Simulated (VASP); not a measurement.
SiO2, 18 atoms in the cell. The structure is orthorhombic, space group Pmma (No. 51). The conventional cell has a = 5.098 Å, b = 6.818 Å, c = 7.909 Å, α = 90.00°, β = 90.00°, γ = 90.00°. Within 2.1 Å of Si (site symmetry m) lie 4 O at 1.56 to 1.57 Å. Si (site symmetry mm2) has 4 O at 1.55 to 1.58 Å within 2.1 Å. O (site symmetry 2) has 2 Si at 1.57 Å within 2.1 Å. Within 2.1 Å of O (site symmetry mm2) lie 2 Si at 1.56 Å. Within 2.1 Å of O (site symmetry m) lie 2 Si at 1.57 to 1.58 Å. O (site symmetry 2/m) has 2 Si at 1.55 Å within 2.1 Å. 

```yaml
Program: VASP 6.6.1
Task: relaxation of shape and atoms at fixed volume
Functional: LDA
Potentials_or_basis: VASP PAW LDA potentials, release 64 (Si, O)
Cutoff: 600 eV
k_mesh: 4 × 4 × 4
Occupations: gaussian, width 0.02 eV
Spin: no spin polarisation
Dipole_correction: no
Further_INCAR_settings: LREAL = Auto; ALGO = Normal; EDIFF = 1e-07; IBRION = 2; EDIFFG = -0.01; NSW = 50; ISIF = 4
```

Potentials or basis: VASP PAW LDA potentials, release 64 (Si, O).

Command:

```sh
$ cat potpaw_LDA.64/Si/POTCAR potpaw_LDA.64/O/POTCAR > POTCAR
$ mpirun -np 1 vasp_std > vasp.out
```

Hardware: 1 thread of Oxide Virtual Turin-like Processor, on a shared host.

Question: Estimate the wall time of this run.

Answer: It took 2.8 h on 1 thread of Oxide Virtual Turin-like Processor, on a shared host, peak memory 0.47 GiB. Counts: scf iterations 204, k points 27, ion steps 23.
